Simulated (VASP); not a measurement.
# CeCr (Pm-3m) in VASP: single point with PBE

Aim: the single point of CeCr with PBE.

All numbers are computed with VASP 6.6.1; they aren't measurements. Logs are shortened: lines on timing, memory, paths and dates and some standing lists are left out, and cuts for length are marked.

## (1) The cell of the first run

It takes space group Pm-3m (No. 221, cubic). The conventional cell has a = 3.428 Å, b = 3.428 Å, c = 3.428 Å, α = 90.00°, β = 90.00°, γ = 90.00°. Cr (site symmetry m-3m) has 8 Ce at 2.97 Å and 6 Cr at 3.43 Å within 3.9 Å. Ce (site symmetry m-3m) has 8 Cr at 2.97 Å and 6 Ce at 3.43 Å within 3.9 Å.

## (2) Single point, PBE

Contents of INCAR:

```
SYSTEM = CeCr
ALGO = Normal
EDIFF = 1E-6
ENCUT = 500
GGA = PE
GGA_COMPAT = .FALSE.
ISIF = 2
ISMEAR = -1
LASPH = .TRUE.
LCHARG = .TRUE.
LELF = .TRUE.
LMAXMIX = 6
LREAL = .FALSE.
LVHAR = .TRUE.
LWAVE = .FALSE.
NBANDS = 19
NELM = 200
PREC = Accurate
SIGMA = 0.1
```

Contents of KPOINTS:

```
Automatic mesh
0
Gamma
  5 5 5
  0.5 0.5 0.5
```

Contents of POSCAR:

```
CeCr
1.0
    3.4283980000      0.0000000000      0.0000000000
    0.0000000000      3.4283980000      0.0000000000
    0.0000000000      0.0000000000      3.4283980000
Cr Ce
1 1
Direct
    0.0000000000      0.0000000000      0.0000000000
    0.5000000000      0.5000000000      0.5000000000
```

Potentials or basis: VASP PAW PBE potentials, release 64 (Cr_pv, Ce).

Started as:

```console
cat potpaw_PBE.64/Cr_pv/POTCAR potpaw_PBE.64/Ce/POTCAR > POTCAR
mpirun -np 1 vasp_std > vasp.out
```

OUTCAR:

```text
SYSTEM = CeCr
   EDIFF = 1E-6
   ENCUT = 500
   GGA = PE
   ISIF = 2
   ISMEAR = -1
   LASPH = .TRUE.
   LREAL = .FALSE.
   NELM = 200
   PREC = Accurate

 ion  position               nearest neighbor table
   1  0.000  0.000  0.000-   2 2.97   2 2.97   2 2.97   2 2.97   2 2.97   2 2.97   2 2.97   2 2.97

   2  0.500  0.500  0.500-   1 2.97   1 2.97   1 2.97   1 2.97   1 2.97   1 2.97   1 2.97   1 2.97

  LATTYP: Found a simple cubic cell.
 ALAT       =     3.4283980000

  Lattice vectors:

 A1 = (   3.4283980000,   0.0000000000,   0.0000000000)
 A2 = (   0.0000000000,   3.4283980000,   0.0000000000)
 A3 = (   0.0000000000,   0.0000000000,   3.4283980000)

Analysis of symmetry for initial positions (statically):
=====================================================================
 Subroutine PRICEL returns:
 Original cell was already a primitive cell.

 Routine SETGRP: Setting up the symmetry group for a
 simple cubic supercell.

 Subroutine GETGRP returns: Found 48 space group operations
 (whereof 48 operations were pure point group operations)
 out of a pool of 48 trial point group operations.

The static configuration has the point symmetry O_h .

Analysis of symmetry for dynamics (positions and initial velocities):
=====================================================================
 Subroutine PRICEL returns:
 Original cell was already a primitive cell.

 Routine SETGRP: Setting up the symmetry group for a
 simple cubic supercell.

 Subroutine GETGRP returns: Found 48 space group operations
 (whereof 48 operations were pure point group operations)
 out of a pool of 48 trial point group operations.

The dynamic configuration has the point symmetry O_h .

 Subroutine INISYM returns: Found 48 space group operations
 (whereof 48 operations are pure point group operations),
 and found     1 'primitive' translations

----------------------------------------------------------------------------------------

                                     Primitive cell

  volume of cell :      40.2971

  direct lattice vectors                    reciprocal lattice vectors
     3.428398000  0.000000000  0.000000000     0.291681421  0.000000000  0.000000000
     0.000000000  3.428398000  0.000000000     0.000000000  0.291681421  0.000000000
     0.000000000  0.000000000  3.428398000     0.000000000  0.000000000  0.291681421

  length of vectors
     3.428398000  3.428398000  3.428398000     0.291681421  0.291681421  0.291681421

  position of ions in fractional coordinates (direct lattice)
     0.000000000  0.000000000  0.000000000
     0.500000000  0.500000000  0.500000000

  ion indices of the primitive-cell ions
   primitive index   ion index
                 1           1
                 2           2

----------------------------------------------------------------------------------------

 KPOINTS: Automatic mesh

Automatic generation of k-mesh.
 Grid dimensions read from file:
 generate k-points for:    5    5    5

 Generating k-lattice:

  Cartesian coordinates                     Fractional coordinates (reciprocal lattice)
     0.058336284  0.000000000  0.000000000     0.200000000  0.000000000  0.000000000
     0.000000000  0.058336284  0.000000000     0.000000000  0.200000000  0.000000000
     0.000000000  0.000000000  0.058336284     0.000000000  0.000000000  0.200000000

  Length of vectors
     0.058336284  0.058336284  0.058336284

  Shift w.r.t. Gamma in fractional coordinates (k-lattice)
     0.500000000  0.500000000  0.500000000

 Subroutine IBZKPT returns following result:
 ===========================================

 Found     10 irreducible k-points:

 Following reciprocal coordinates:
            Coordinates               Weight
  0.100000  0.100000  0.100000      8.000000
  0.300000  0.100000  0.100000     24.000000
  0.500000  0.100000  0.100000     12.000000
  0.300000  0.300000  0.100000     24.000000
  0.500000  0.300000  0.100000     24.000000
  0.500000  0.500000  0.100000      6.000000
  0.300000  0.300000  0.300000      8.000000
  0.500000  0.300000  0.300000     12.000000
  0.500000  0.500000  0.300000      6.000000
  0.500000  0.500000  0.500000      1.000000
   k-points           NKPTS =     10   k-points in BZ     NKDIM =     10   number of bands    NBANDS=     19
   number of dos      NEDOS =    301   number of ions     NIONS =      2
   total plane-waves  NPLWV =  21952
   dimension x,y,z NGX =    28 NGY =   28 NGZ =   28
   dimension x,y,z NGXF=    56 NGYF=   56 NGZF=   56
   ions per type =               1   1
   NGX,Y,Z   is equivalent  to a cutoff of  13.58, 13.58, 13.58 a.u.
   NGXF,Y,Z  is equivalent  to a cutoff of  27.15, 27.15, 27.15 a.u.
 SYSTEM =  CeCr
   PREC   = accura    normal or accurate (medium, high low for compatibility)
   ISTART =      0    job   : 0-new  1-cont  2-samecut
   ICHARG =      2    charge: 1-file 2-atom 10-const
   ISPIN  =      1    spin polarized calculation?
   LNONCOLLINEAR =      F non collinear calculations
   LSORBIT =      F    spin-orbit coupling
   LASPH  =      T    aspherical Exc in radial PAW
   ENCUT  =  500.0 eV  36.75 Ry    6.06 a.u.   6.25  6.25  6.25*2*pi/ulx,y,z
   NELM   =    200;   NELMIN=  2; NELMDL= -5     # of ELM steps
   EDIFF  = 0.1E-05   stopping-criterion for ELM
   LREAL  =      F    real-space projection
   EDIFFG = 0.1E-04   stopping-criterion for IOM
   NSW    =      0    number of steps for IOM
   IBRION =     -1    ionic relax: 0-MD 1-quasi-New 2-CG
   NFREE  =      0    steps in history (QN), initial steepest desc. (CG)
   ISIF   =      2    stress and relaxation
   ISYM   =      2    0-nonsym 1-usesym 2-fastsym
   POTIM  = 0.5000    time-step for ionic-motion
   TEBEG  =    0.0;   TEEND  =   0.0 temperature during run
   PSTRESS=    0.0 pullay stress
   NELECT =      24.0000    total number of electrons
   NUPDOWN=      -1.0000    fix difference up-down
   EMIN   =  10.00;   EMAX   =-10.00  energy-range for DOS
   EFERMI =   0.00;   METHOD = LEGACY
   ISMEAR =    -1;   SIGMA  =   0.10  broadening in eV -4-tet -1-fermi 0-gaus
   EFERMI_NEDOS =   21; number of points for ismear=-14 and -15
   IALGO  =     38    algorithm
   IMIX   =      4    mixing-type and parameters
     AMIX     =   0.40;   BMIX     =  1.00
     AMIX_MAG =   1.60;   BMIX_MAG =  1.00
  volume/ion in A,a.u.               =      20.15       135.97
  Fermi-wavevector in a.u.,A,eV,Ry     =   1.377381  2.602872 25.812670  1.897178
  Thomas-Fermi vector in A             =   2.502539
   LORBIT       =      0    0 simple, 1 ext, 2 COOP (PROOUT), +10 PAW based schemes
   GGA     = PE    functional components
   LHFCALC =     F    Hartree Fock is set to
   AEXX    =    0.0000 exact exchange contribution
   IVDW    =     0    specifies the selected vdW correction
   LEPSILON=     F    determine dielectric tensor
   LRPA    =     F    only Hartree local field effects (RPA)
 non-spin polarized calculation
  energy-cutoff  :      500.00
  volume of cell :       40.30
 maximum number of plane-waves:      1064
 NGX is ok and might be reduce to    28
   NGX = 13   NGY = 13   NGZ = 13

 number of electron      24.0000013 magnetization

 Free energy of the ion-electron system (eV)
  ---------------------------------------------------
  ext. energy  EPLUGINS =         0.00000000
  ---------------------------------------------------
  free energy    TOTEN  =       -14.25139725 eV

  energy without entropy =      -14.03867301  energy(sigma->0) =      -14.14503513

 E-fermi :   8.9171     XC(G=0): -11.7482

 val. band max:        8.8413918403   @ k =   0.1000   0.1000   0.1000
 cond. band min:       8.9207387640   @ k =   0.3000   0.3000   0.3000
 fundamental gap:      0.0793469237
 Fermi energy:         8.9170725367

 k-point     1 :       0.1000    0.1000    0.1000
  band No.  band energies     occupation
      1     -33.5120      2.00000
      2     -33.5110      2.00000
      3     -33.5110      2.00000
      4     -25.1664      2.00000
      5      -7.5547      2.00000
      6      -7.5009      2.00000
[... 11 lines left out ...]
     18       9.8977      0.00011
     19       9.8977      0.00011

 k-point     2 :       0.3000    0.1000    0.1000
  band No.  band energies     occupation
      1     -33.5265      2.00000
      2     -33.5100      2.00000
      3     -33.5097      2.00000
      4     -25.0815      2.00000
      5      -8.3437      2.00000
      6      -7.4482      2.00000
[... 11 lines left out ...]
     18      10.0495      0.00002
     19      10.1605      0.00001

 k-point     3 :       0.5000    0.1000    0.1000
  band No.  band energies     occupation
      1     -33.5357      2.00000
      2     -33.5090      2.00000
      3     -33.5088      2.00000
      4     -25.0275      2.00000
      5      -8.7917      2.00000
      6      -7.3970      2.00000
[... 11 lines left out ...]
     18      10.1796      0.00001
     19      10.2461      0.00000

 k-point     4 :       0.3000    0.3000    0.1000
  band No.  band energies     occupation
      1     -33.5246      2.00000
      2     -33.5230      2.00000
      3     -33.5085      2.00000
      4     -25.0058      2.00000
      5      -8.2515      2.00000
      6      -8.1708      2.00000
[... 11 lines left out ...]
     18      10.1019      0.00001
     19      10.2606      0.00000

 k-point     5 :       0.5000    0.3000    0.1000
  band No.  band energies     occupation
      1     -33.5324      2.00000
      2     -33.5221      2.00000
      3     -33.5077      2.00000
      4     -24.9580      2.00000
      5      -8.6346      2.00000
      6      -8.1274      2.00000
[... 11 lines left out ...]
     18      10.1002      0.00001
     19      10.1587      0.00001

 k-point     6 :       0.5000    0.5000    0.1000
  band No.  band energies     occupation
      1     -33.5304      2.00000
      2     -33.5304      2.00000
      3     -33.5069      2.00000
      4     -24.9143      2.00000
      5      -8.5334      2.00000
      6      -8.5334      2.00000
[... 11 lines left out ...]
     18      10.0285      0.00003
     19      10.0444      0.00003

 k-point     7 :       0.3000    0.3000    0.3000
  band No.  band energies     occupation
      1     -33.5228      2.00000
      2     -33.5213      2.00000
      3     -33.5213      2.00000
      4     -24.9314      2.00000
      5      -8.1382      2.00000
      6      -8.0959      2.00000
[... 11 lines left out ...]
     18      10.0104      0.00004
     19      10.1231      0.00001

 k-point     8 :       0.5000    0.3000    0.3000
  band No.  band energies     occupation
      1     -33.5300      2.00000
      2     -33.5208      2.00000
      3     -33.5203      2.00000
      4     -24.8842      2.00000
      5      -8.5260      2.00000
      6      -8.0485      2.00000
[... 11 lines left out ...]
     18       9.9785      0.00005
     19      10.0584      0.00002

 k-point     9 :       0.5000    0.5000    0.3000
  band No.  band energies     occupation
      1     -33.5285      2.00000
      2     -33.5285      2.00000
      3     -33.5196      2.00000
      4     -24.8379      2.00000
      5      -8.4568      2.00000
      6      -8.4568      2.00000
[... 11 lines left out ...]
     18      10.0135      0.00003
     19      10.2121      0.00000

 k-point    10 :       0.5000    0.5000    0.5000
  band No.  band energies     occupation
      1     -33.5275      2.00000
      2     -33.5275      2.00000
      3     -33.5275      2.00000
      4     -24.7903      2.00000
      5      -8.4084      2.00000
      6      -8.4084      2.00000
[... 11 lines left out ...]
     18       9.9947      0.00004
     19       9.9947      0.00004

------------------------ aborting loop because EDIFF is reached ----------------------------------------

  FORCE on cell =-STRESS in cart. coord.  units (eV):
  Direction    XX          YY          ZZ          XY          YZ          ZX
  --------------------------------------------------------------------------------------
  -------------------------------------------------------------------------------------
  Total       -0.8262728     -0.8262728     -0.8262728      0.0000000      0.0000000     -0.0000000
  in kB      -32.8518900    -32.8518900    -32.8518900      0.0000000      0.0000000     -0.0000000
  external PRESSURE =     -32.8518900 kB  Pullay stress =       0.0000000 kB

 VOLUME and BASIS-vectors are now :
 -----------------------------------------------------------------------------
  energy-cutoff  :      500.00
  volume of cell :       40.30
      direct lattice vectors                 reciprocal lattice vectors
     3.428398000  0.000000000  0.000000000     0.291681421  0.000000000  0.000000000
     0.000000000  3.428398000  0.000000000     0.000000000  0.291681421  0.000000000
     0.000000000  0.000000000  3.428398000     0.000000000  0.000000000  0.291681421

 POSITION                                       TOTAL-FORCE (eV/Angst)
 -----------------------------------------------------------------------------------
      0.00000      0.00000      0.00000         0.000000      0.000000      0.000000
      1.71420      1.71420      1.71420         0.000000      0.000000      0.000000
 -----------------------------------------------------------------------------------
    total drift:                               -0.000000      0.000000      0.000000

  FREE ENERGIE OF THE ION-ELECTRON SYSTEM (eV)
  ---------------------------------------------------
  free  energy   TOTEN  =       -14.2513972455 eV

  energy  without entropy=      -14.0386730148  energy(sigma->0) =      -14.14503513
```

Wall time 24 s (1 thread of AMD EPYC 9R45 (Zen 5), shared host); peak memory 0.13 GiB.

Results:

| Item | Value |
| --- | --- |
| Free energy | -14.2514 eV |
| Pressure | -3.3 GPa |
| Band gap on the k mesh | zero (band 12 reaches 9.43 eV, above the bottom of band 13 at 8.76 eV) |

Levels at points of the mesh, in eV from the Fermi level:
| k point | band 8 | band 9 | band 10 | band 11 | band 12 | band 13 | band 14 | band 15 |
| --- | --- | --- | --- | --- | --- | --- | --- | --- |
| (0.50, 0.50, 0.50) | -1.58 | -1.58 | -1.58 | 0.19 | 0.19 | 0.19 | 0.29 | 0.82 |

Caveat: the k points lie up to 0.37 Å⁻¹ apart; spin-orbit coupling is left out, which moves the levels of the heavy elements; without U or exact exchange the f levels are misplaced, which can close gaps and shift moments and volumes. Spin polarisation is off, so any magnetic state and its effect on volume and gap are missing.
